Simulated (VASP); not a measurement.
Crystal: Pb.

```
CELL_PARAMETERS angstrom
0.00000 1.98182 1.98182
1.98182 0.00000 1.98182
1.98182 1.98182 0.00000
ATOMIC_POSITIONS crystal
Pb 0.00000 0.00000 0.00000
```

```yaml
Program: VASP 6.6.1
Task: relaxation of cell and atoms
Functional: PBE
Potentials_or_basis: VASP PAW PBE potentials, release 64 (Pb_d)
Cutoff: 600 eV
k_mesh: 8 × 8 × 8
Occupations: gaussian, width 0.1 eV
Spin: no spin polarisation
```

At the start: pressure 168.2 GPa; volume 15.57 Å³/atom.

How do energy, volume and symmetry change on relaxing?

Over 7 steps the energy falls by 4270.0 meV/atom and the volume is 31.93 Å³/atom (+105.1 %); space group Fm-3m (No. 225, to 0.1 Å) before and after.

The path:
| step | energy change (eV) | largest force (eV/Å) | pressure (GPa) | volume (Å³) |
| --- | --- | --- | --- | --- |
| 1 | 0.0000 | 0.0000 | 168.23 | 15.57 |
| 2 | -1.3432 | 0.0000 | -20.32 | 89.08 |
| 3 | -4.0335 | 0.0000 | -6.32 | 41.15 |
| 4 | -4.1445 | 0.0000 | -5.37 | 38.14 |
| 5 | -4.2247 | 0.0000 | 5.38 | 28.89 |
| 6 | -4.2671 | 0.0000 | -1.11 | 32.67 |
| 7 | -4.2700 | 0.0000 | -0.15 | 31.93 |

Final structure:
```yaml
crystal:
  lattice:
    - [0.00000, 2.51803, 2.51803]
    - [2.51803, 0.00000, 2.51803]
    - [2.51803, 2.51803, 0.00000]
  atoms:
    - { symbol: Pb, position: [0.00000, 0.00000, 0.00000] }
```

Caveat: the volume moved by over 15 % at a fixed basis, so the end points are rough.

Time and hardware: the PBE cell relaxation behind this needed 35 s (wall time) on one MPI rank of Intel Xeon Platinum 8259CL (Skylake/Cascade Lake). Command: `mpirun -np 1 vasp_std > vasp.out`. The host was shared with other jobs, which can slow a run.
